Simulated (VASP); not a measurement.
Here is a VASP 6.6.1 calculation.

The input INCAR:

```
  ALGO = Normal
  EDIFF = 1E-7
  ENCUT = 520
  GGA = PS
  ISIF = 2
  ISMEAR = 0
  LASPH = True
  LCHARG = False
  LREAL = False
  LWAVE = False
  NBANDS = 17
  NELM = 80
  PREC = Accurate
  SIGMA = 0.1
```

KPOINTS

```
k-points
0
Gamma
  2 2 4
```

Contents of POSCAR:

```
Al2Ru
1.0
   -1.5807629707      1.5969807111      4.2558240651
    1.5463810982     -1.5467208207      4.2245396220
    1.5614469953      1.5274048453     -4.2372475064
Al Ru
2 1
Direct
    0.6367552543      0.6869735162      0.0161113137
    0.3120922035      0.3647170365      0.0264437770
    0.0003896391     -0.0061878737      0.0201273540
```

Potentials or basis: VASP PAW PBE potentials, release 64 (Al, Ru_pv).

Run with:

```bash
$ cat potpaw_PBE.64/Al/POTCAR potpaw_PBE.64/Ru_pv/POTCAR > POTCAR
$ mpirun -np 1 vasp_std > vasp.out
```

Q: Predict the pressure.

A: -0.5 GPa.

Q: Estimate the band gap on the k mesh.

A: 0.22 eV, indirect (least direct gap 0.25 eV).

Q: Predict the largest force.

A: 1.146 eV/Å.

Stress tensor (GPa, compression positive):
```
 3.37  0.07  1.58
 0.07  2.34 -2.45
 1.58 -2.45 -7.12
```

Caveat: the k points lie up to 1.08 Å⁻¹ apart; the PAW data sets were made with another functional, which shifts forces and pressure a little. A k mesh can miss the band edges.

Timing: the PBEsol single point behind this (3 atoms in its input) took 7.2 s (wall time) on one MPI rank of Intel Xeon 6975P-C (Granite Rapids). The host was shared with other jobs.
